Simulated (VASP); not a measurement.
# Sn4Pd (Ccce) in VASP: a series of runs

The runs below take Sn4Pd through single point, relaxation of cell and atoms, with LDA.

Everything below comes from runs of VASP 6.6.1. Logs are shortened: lines on timing, memory, paths and dates and some standing lists are left out, and cuts for length are marked.

## 1. The cell of the first run

The structure is orthorhombic, space group Ccce (No. 68). The conventional cell has a = 6.374 Å, b = 11.342 Å, c = 6.337 Å, α = 90.00°, β = 90.00°, γ = 90.00°. Sn (site symmetry 1) has 2 Pd at 2.76 to 2.77 Å and 10 Sn at 3.00 to 3.68 Å within 3.7 Å. Pd (site symmetry 222) has 8 Sn at 2.76 to 2.77 Å within 3.6 Å.

## 2. Single point, LDA

INCAR reads:

```
ALGO = Fast
EDIFF = 1E-7
ENCUT = 520
ISIF = 2
ISMEAR = 0
KPAR = 4
LASPH = T
LCHARG = F
LREAL = F
LWAVE = F
NBANDS = 77
NELM = 80
PREC = Accurate
SIGMA = 0.1
```

KPOINTS reads:

```
k-points
0
Gamma
  8 8 8
```

POSCAR reads:

```
Sn4Pd
1.0
    3.1872267606     -5.6710561654      0.0000000000
    3.1872267606      5.6710561654      0.0000000000
    0.0000000000      0.0000000000      6.3367136437
Sn Pd
8 2
Direct
    0.9578088670      0.7055378843      0.8308628528
    0.0421911330      0.2944621157      0.8308628528
    0.7055378843      0.9578088670      0.1691371472
    0.2944621157      0.0421911330      0.1691371472
    0.5421911330      0.7944621157      0.6691371472
    0.4578088670      0.2055378843      0.6691371472
    0.7944621157      0.5421911330      0.3308628528
    0.2055378843      0.4578088670      0.3308628528
    0.5000000000      0.5000000000      0.0000000000
    0.0000000000      0.0000000000      0.5000000000
```

Potentials or basis: VASP PAW LDA potentials, release 64 (Sn_d, Pd).

Started as:

```sh
> cat potpaw_LDA.64/Sn_d/POTCAR potpaw_LDA.64/Pd/POTCAR > POTCAR
> mpirun -np 4 vasp_std > vasp.out
```

OUTCAR:

```text
EDIFF = 1E-7
   ENCUT = 520
   ISIF = 2
   ISMEAR = 0
   LASPH = T
   LREAL = F
   NELM = 80
   PREC = Accurate

 ion  position               nearest neighbor table
   1  0.958  0.706  0.831-  10 2.76   9 2.77   2 3.00   4 3.03   5 3.21   7 3.34   7 3.34   6 3.35
                             6 3.35   3 3.58   2 3.58   5 3.68
   2  0.042  0.294  0.831-  10 2.76   9 2.77   1 3.00   3 3.03   6 3.21   8 3.34   8 3.34   5 3.35
                             5 3.35   4 3.58   1 3.58   6 3.68
   3  0.706  0.958  0.169-  10 2.76   9 2.77   4 3.00   2 3.03   7 3.21   5 3.34   5 3.34   8 3.35
                             8 3.35   1 3.58   4 3.58   7 3.68
   4  0.294  0.042  0.169-  10 2.76   9 2.77   3 3.00   1 3.03   8 3.21   6 3.34   6 3.34   7 3.35
                             7 3.35   2 3.58   3 3.58   8 3.68
   5  0.542  0.794  0.669-   9 2.76  10 2.77   6 3.00   8 3.03   1 3.21   3 3.34   3 3.34   2 3.35
                             2 3.35   7 3.58   6 3.58   1 3.68
   6  0.458  0.206  0.669-   9 2.76  10 2.77   5 3.00   7 3.03   2 3.21   4 3.34   4 3.34   1 3.35
                             1 3.35   8 3.58   5 3.58   2 3.68
   7  0.794  0.542  0.331-   9 2.76  10 2.77   8 3.00   6 3.03   3 3.21   1 3.34   1 3.34   4 3.35
                             4 3.35   5 3.58   8 3.58   3 3.68
   8  0.206  0.458  0.331-   9 2.76  10 2.77   7 3.00   5 3.03   4 3.21   2 3.34   2 3.34   3 3.35
                             3 3.35   6 3.58   7 3.58   4 3.68
   9  0.500  0.500  0.000-   5 2.76   6 2.76   7 2.76   8 2.76   1 2.77   2 2.77   3 2.77   4 2.77

  10  0.000  0.000  0.500-   1 2.76   2 2.76   3 2.76   4 2.76   5 2.77   6 2.77   7 2.77   8 2.77

  LATTYP: Found a base centered orthorhombic cell.
 ALAT       =     6.3744535212
 B/A-ratio  =     1.7793074015
 C/A-ratio  =     0.9940795117

  Lattice vectors:

 A1 = (   3.1872267606,  -5.6710561654,   0.0000000000)
 A2 = (   3.1872267606,   5.6710561654,   0.0000000000)
 A3 = (   0.0000000000,   0.0000000000,   6.3367136437)

Analysis of symmetry for initial positions (statically):
=====================================================================
 Subroutine PRICEL returns:
 Original cell was already a primitive cell.

 Routine SETGRP: Setting up the symmetry group for a
 base centered orthorhombic supercell.

 Subroutine GETGRP returns: Found  8 space group operations
 (whereof  4 operations were pure point group operations)
 out of a pool of  8 trial point group operations.

The static configuration has the point symmetry D_2 .
 The point group associated with its full space group is D_2h.

Analysis of symmetry for dynamics (positions and initial velocities):
=====================================================================
 Subroutine PRICEL returns:
 Original cell was already a primitive cell.

[... 133 lines left out ...]
   TEBEG  =    0.0;   TEEND  =   0.0 temperature during run
   PSTRESS=    0.0 pullay stress
   NELECT =     132.0000    total number of electrons
   NUPDOWN=      -1.0000    fix difference up-down
   EMIN   =  10.00;   EMAX   =-10.00  energy-range for DOS
   EFERMI =   0.00;   METHOD = LEGACY
   ISMEAR =     0;   SIGMA  =   0.10  broadening in eV -4-tet -1-fermi 0-gaus
   EFERMI_NEDOS =   21; number of points for ismear=-14 and -15
   IALGO  =     68    algorithm
   IMIX   =      4    mixing-type and parameters
     AMIX     =   0.40;   BMIX     =  1.00
     AMIX_MAG =   1.60;   BMIX_MAG =  1.00
  volume/ion in A,a.u.               =      22.91       154.59
  Fermi-wavevector in a.u.,A,eV,Ry     =   1.362310  2.574392 25.250881  1.855887
  Thomas-Fermi vector in A             =   2.488810
   LORBIT       =      0    0 simple, 1 ext, 2 COOP (PROOUT), +10 PAW based schemes
   GGA     = CA    functional components
   LHFCALC =     F    Hartree Fock is set to
   AEXX    =    0.0000 exact exchange contribution
   IVDW    =     0    specifies the selected vdW correction
   LEPSILON=     F    determine dielectric tensor
   LRPA    =     F    only Hartree local field effects (RPA)
 non-spin polarized calculation
 RMM-DIIS sequential band-by-band and
 Gauss-broadening in eV      SIGMA  =   0.10
  energy-cutoff  :      520.00
  volume of cell :      229.07
 maximum number of plane-waves:      6191
   NGX = 25   NGY = 25   NGZ = 23

 number of electron     131.9999992 magnetization

 Free energy of the ion-electron system (eV)
  ---------------------------------------------------
  ext. energy  EPLUGINS =         0.00000000
  ---------------------------------------------------
  free energy    TOTEN  =       -51.64812773 eV

  energy without entropy =      -51.63182197  energy(sigma->0) =      -51.63997485

 E-fermi :   8.9882     XC(G=0): -11.2682

 val. band max:        8.9755331089   @ k =   0.3750   0.2500   0.2500
 cond. band min:       9.0060571512   @ k =   0.3750   0.2500   0.5000
 fundamental gap:      0.0305240424
 Fermi energy:         8.9881958705

 k-point     1 :       0.0000    0.0000    0.0000
  band No.  band energies     occupation
      1     -12.5279      2.00000
      2     -12.5241      2.00000
      3     -12.5032      2.00000
      4     -12.4722      2.00000
      5     -12.4573      2.00000
      6     -12.4571      2.00000
[... 1909 lines left out ...]
     76      13.3650      0.00000
     77      13.5623      0.00000

 [... further k-points ...]
[... 5 lines left out ...]
  --------------------------------------------------------------------------------------
  -------------------------------------------------------------------------------------
  Total        0.1487367      0.1027092      0.1796474      0.0000000      0.0000000      0.0000000
  in kB        1.0402981      0.7183709      1.2564941      0.0000000      0.0000000      0.0000000
  external PRESSURE =       1.0050544 kB  Pullay stress =       0.0000000 kB

 VOLUME and BASIS-vectors are now :
 -----------------------------------------------------------------------------
  energy-cutoff  :      520.00
  volume of cell :      229.07
      direct lattice vectors                 reciprocal lattice vectors
     3.187226761 -5.671056165  0.000000000     0.156876193 -0.088166998  0.000000000
     3.187226761  5.671056165  0.000000000     0.156876193  0.088166998  0.000000000
     0.000000000  0.000000000  6.336713644     0.000000000  0.000000000  0.157810508

 POSITION                                       TOTAL-FORCE (eV/Angst)
 -----------------------------------------------------------------------------------
      5.30146     -1.43064      5.26494         0.000535     -0.015537      0.005690
      1.07299      1.43064      5.26494        -0.000535      0.015537      0.005690
      5.30146      1.43064      1.07177         0.000535      0.015537     -0.005690
      1.07299     -1.43064      1.07177        -0.000535     -0.015537     -0.005690
      4.26022      1.43064      4.24013        -0.000535      0.015537     -0.005690
      2.11424     -1.43064      4.24013         0.000535     -0.015537     -0.005690
      4.26022     -1.43064      2.09658        -0.000535     -0.015537      0.005690
      2.11424      1.43064      2.09658         0.000535      0.015537      0.005690
      3.18723      0.00000      0.00000         0.000000      0.000000      0.000000
      0.00000      0.00000      3.16836         0.000000      0.000000      0.000000
 -----------------------------------------------------------------------------------
    total drift:                                0.000000      0.000000     -0.000000

  FREE ENERGIE OF THE ION-ELECTRON SYSTEM (eV)
  ---------------------------------------------------
  free  energy   TOTEN  =       -51.6481277346 eV

  energy  without entropy=      -51.6318219670  energy(sigma->0) =      -51.63997485
```

OSZICAR:

```text
N       E                     dE             d eps       ncg     rms          rms(c)
DAV:   1     0.179357878924E+04    0.17936E+04   -0.60449E+04 17222   0.278E+03
DAV:   2     0.296592157638E+03   -0.14970E+04   -0.14671E+04 16170   0.815E+02
DAV:   3    -0.231925965714E+02   -0.31978E+03   -0.30907E+03 16668   0.270E+02
DAV:   4    -0.514084955105E+02   -0.28216E+02   -0.27312E+02 18538   0.815E+01
DAV:   5    -0.524551122300E+02   -0.10466E+01   -0.10393E+01 18050   0.159E+01    0.104E+01
RMM:   6    -0.518898432402E+02    0.56527E+00   -0.24362E+00 18715   0.639E+00    0.521E+00
RMM:   7    -0.517011138107E+02    0.18873E+00   -0.64972E-01 19986   0.335E+00    0.281E+00
RMM:   8    -0.516449982568E+02    0.56116E-01   -0.32288E-01 24735   0.230E+00    0.410E-01
RMM:   9    -0.516468462041E+02   -0.18479E-02   -0.69915E-02 22496   0.102E+00    0.239E-01
RMM:  10    -0.516480139963E+02   -0.11678E-02   -0.15073E-02 23871   0.470E-01    0.172E-01
RMM:  11    -0.516481288350E+02   -0.11484E-03   -0.18360E-03 25265   0.210E-01    0.704E-02
RMM:  12    -0.516481173695E+02    0.11466E-04   -0.35555E-04 23037   0.797E-02    0.134E-02
RMM:  13    -0.516481274202E+02   -0.10051E-04   -0.11016E-04 27632   0.414E-02    0.153E-02
RMM:  14    -0.516481276599E+02   -0.23971E-06   -0.89823E-06 23818   0.128E-02    0.562E-03
RMM:  15    -0.516481276864E+02   -0.26484E-07   -0.22468E-06 21991   0.631E-03    0.128E-03
RMM:  16    -0.516481277346E+02   -0.48221E-07   -0.67365E-07 17789   0.393E-03
   1 F= -.51648128E+02 E0= -.51639975E+02  d E =-.163058E-01
```

stdout:

```text
POSCAR found type information on POSCAR SnPd
 POSCAR found :  2 types and      10 ions
 scaLAPACK will be used
 LDA part: xc-table for (Slater(with rela. corr.)+CA(PZ))
 , standard interpolation
 POSCAR, INCAR and KPOINTS ok, starting setup
 FFT: planning ... GRIDC
 FFT: planning ... GRID_SOFT
 FFT: planning ... GRID
 WAVECAR not read
 entering main loop
WARNING in EDDRMM: call to ZHEGV failed, returncode =   8  4     74
 num prob RMM:  16    -0.516481277346E+02   -0.48221E-07   -0.67365E-07 17789   0.393E-03
```

It took 7.6 min on 4 MPI ranks of Intel Xeon Platinum 8559C (Emerald Rapids), shared host; peak memory 1.2 GiB.

Results:

```yaml
Free_energy: -51.6481 eV
Pressure: 0.1 GPa
Largest_force: 0.017 eV/Å
Band_gap_on_the_k_mesh: zero (bands 66 and 67 overlap by 0.76 eV)
```

Forces in eV/Å, atoms in the order of the input:
```
Sn   0.001 -0.016  0.006
Sn  -0.001  0.016  0.006
Sn   0.001  0.016 -0.006
Sn  -0.001 -0.016 -0.006
Sn  -0.001  0.016 -0.006
Sn   0.001 -0.016 -0.006
Sn  -0.001 -0.016  0.006
Sn   0.001  0.016  0.006
Pd   0.000  0.000  0.000
Pd   0.000  0.000  0.000
```

Caveat: spin-orbit coupling is left out, which moves the levels of the heavy elements.

## 3. Relaxation of cell and atoms, LDA

This run uses another cell than the first one, of 23.55 Å³/atom.

INCAR reads:

```
ALGO = Fast
EDIFF = 1E-7
EDIFFG = -0.003
ENCUT = 600
GGA = CA
IBRION = 2
ISIF = 3
ISMEAR = 0
KPAR = 4
LASPH = T
LCHARG = F
LREAL = F
LWAVE = F
NELM = 100
NSW = 80
PREC = Accurate
SIGMA = 0.1
```

KPOINTS is that of step 2.

POSCAR reads:

```
Sn4Pd
1.0
    3.2208500000     -5.7226000000      0.0000000000
    3.2208500000      5.7226000000      0.0000000000
    0.0000000000      0.0000000000      6.3886000000
Sn Pd
8 2
Direct
    0.9579200000      0.7045400000      0.8301000000
    0.0420800000      0.2954600000      0.8301000000
    0.7045400000      0.9579200000      0.1699000000
    0.2954600000      0.0420800000      0.1699000000
    0.5420800000      0.7954600000      0.6699000000
    0.4579200000      0.2045400000      0.6699000000
    0.7954600000      0.5420800000      0.3301000000
    0.2045400000      0.4579200000      0.3301000000
    0.5000000000      0.5000000000      0.0000000000
    0.0000000000      0.0000000000      0.5000000000
```

Potentials or basis: VASP PAW LDA potentials, release 64 (Sn_d, Pd).

Started as:

```sh
> cat potpaw_LDA.64/Sn_d/POTCAR potpaw_LDA.64/Pd/POTCAR > POTCAR
> mpirun -np 4 vasp_std > vasp.out
```

It took 2.2 h on 4 MPI ranks of Intel Xeon Platinum 8559C (Emerald Rapids), shared host; peak memory 1.6 GiB.

The run converged. Its results:

| Quantity | Value |
| --- | --- |
| Free energy | -51.6498 eV |
| Relaxed volume | 22.95 Å³/atom |
| Relaxed cell | a = 6.510 Å, b = 6.510 Å, c = 6.339 Å, α = 90.00°, β = 90.00°, γ = 121.33° |
| Space group after relaxing (to 0.1 Å) | Ccce (No. 68) |
| Energy gained by relaxing | 4.3 meV/atom |
| Ionic steps | 20 |
| Pressure after relaxing | 0.0 GPa |
| Band gap on the k mesh | zero (bands 66 and 67 overlap by 0.75 eV) |

Step by step:
```csv
step,energy change (eV),largest force (eV/Å),pressure (GPa),volume (Å³)
1,0.0000,0.1183,-2.11,235.50
2,-0.0176,0.1091,1.75,225.11
3,-0.0425,0.0221,-0.02,229.52
4,-0.0425,0.0229,0.03,229.40
5,-0.0428,0.0174,0.03,229.39
6,-0.0429,0.0107,0.03,229.37
7,-0.0429,0.0088,0.02,229.37
8,-0.0430,0.0084,-0.01,229.49
9,-0.0431,0.0093,-0.05,229.57
10,-0.0431,0.0068,-0.01,229.47
11,-0.0431,0.0058,0.00,229.43
12,-0.0431,0.0040,0.03,229.34
13,-0.0431,0.0056,0.02,229.38
14,-0.0431,0.0043,0.03,229.37
15,-0.0431,0.0053,0.02,229.37
16,-0.0432,0.0025,0.02,229.40
17,-0.0432,0.0014,0.01,229.41
18,-0.0432,0.0011,0.01,229.44
19,-0.0432,0.0014,-0.02,229.51
20,-0.0432,0.0013,-0.01,229.46
```

Final structure:
```
Sn Pd
1.0
     3.18921   -5.67485    0.00000
     3.18921    5.67485    0.00000
     0.00000    0.00000    6.33936
Sn Pd
8 2
Direct
  0.95783 0.70536 0.83094
  0.04217 0.29464 0.83094
  0.70536 0.95783 0.16906
  0.29464 0.04217 0.16906
  0.54217 0.79464 0.66906
  0.45783 0.20536 0.66906
  0.79464 0.54217 0.33094
  0.20536 0.45783 0.33094
  0.50000 0.50000 0.00000
  0.00000 0.00000 0.50000
```

Levels at points of the mesh, in eV from the Fermi level:
```csv
k point,band 63,band 64,band 65,band 66,band 67,band 68,band 69,band 70
"(0.00, 0.00, 0.00)",-2.04,-2.03,-0.84,-0.42,-0.29,-0.20,0.11,0.31
"(0.50, 0.00, 0.00)",-1.48,-1.48,-0.96,-0.96,1.17,1.17,1.57,1.57
"(0.50, 0.50, 0.00)",-1.80,-1.41,-0.90,-0.19,0.12,1.04,1.41,1.91
"(0.00, 0.00, 0.50)",-2.55,-2.55,-1.07,-1.07,2.66,2.66,2.92,2.92
"(0.50, 0.00, 0.50)",-0.96,-0.96,-0.35,-0.35,0.35,0.35,1.26,1.26
"(0.50, 0.50, 0.50)",-0.80,-0.80,-0.18,-0.18,0.58,0.58,1.02,1.02
```

Caveat: spin-orbit coupling is left out, which moves the levels of the heavy elements. LDA usually gives volumes a few per cent too small.

The gap in the log of VASP goes by the Fermi energy; the results here count the filled bands.